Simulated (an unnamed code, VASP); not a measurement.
# Ti: VASP beside the unnamed code

INCAR

```
SYSTEM = Ti
PREC = Accurate
ENCUT = 520
EDIFF = 1E-7
ISMEAR = -1
SIGMA = 0.1
LREAL = .False.
LASPH = .True.
NELM = 100
ALGO = Normal
ISIF = 2
LWAVE = .False.
LCHARG = .False.
GGA = CA
NBANDS = 12
```

Contents of KPOINTS:

```
Automatic mesh
0
Gamma
  15 15 15
  0 0 0
```

The input POSCAR:

```
Ti
1.0
    0.0000000000      2.0795265949      2.0795265949
    2.0795265949      0.0000000000      2.0795265949
    2.0795265949      2.0795265949      0.0000000000
Ti
1
Direct
    0.0000000000      0.0000000000      0.0000000000
```

Input for the unnamed code:

```yaml
crystal:
  lattice:
    - [0.0, 2.0795265949, 2.0795265949]
    - [2.0795265949, 0.0, 2.0795265949]
    - [2.0795265949, 2.0795265949, 0.0]
  atoms:
    - { symbol: Ti, position: [0.0, 0.0, 0.0] }
hamiltonian:
  xc: lda
  pseudopotentials:
    kind: paw
    paw:
      Ti: "pseudopotentials/Ti.paw"
basis:
  ecutwfc: 420
  fft_grid_basis: typed
kpoints:
  mp_grid: { grid: [15, 15, 15], shift: [0, 0, 0] }
magnetization:
  spin_polarized: false
scf:
  occupations: { method: fermi_dirac, width: 0.1 }
  lower_state_search: "off"
output:
  stress: true
```

Alike in both runs: task single point; functional LDA; k mesh 15 × 15 × 15; occupations fermi-dirac, width 0.1 eV; no spin polarisation.

|  | VASP | unnamed code |
| --- | --- | --- |
| version | VASP 6.6.1 | unnamed code |
| potentials or method | VASP PAW LDA potentials, release 64 (Ti_sv), cutoff 520 eV | plane waves (420 eV) with PAW, scalar-relativistic |
| valence electrons in the cell | 12 | 12 |

```csv
,VASP,unnamed code,unnamed code less VASP
pressure (GPa),-11.3,-11.3,+0.05
```

LDA's correlation is that of Perdew and Zunger in VASP and of Perdew and Wang (1992) in the unnamed code.

Run times:

|  | VASP | unnamed code |
| --- | --- | --- |
| wall time | not given | 0.89 s |
| run on | 1 core | 2 threads |
| processor | Intel Xeon 6975P-C (Granite Rapids) | Arm Neoverse V1 |
| launch command | `mpirun -np 1 vasp_std > vasp.out` | not recorded |

Each run was timed once on a shared host, so it is rough. A run may also have computed things that aren't shown. The unnamed code was a development build. These times show the scale of the cost.
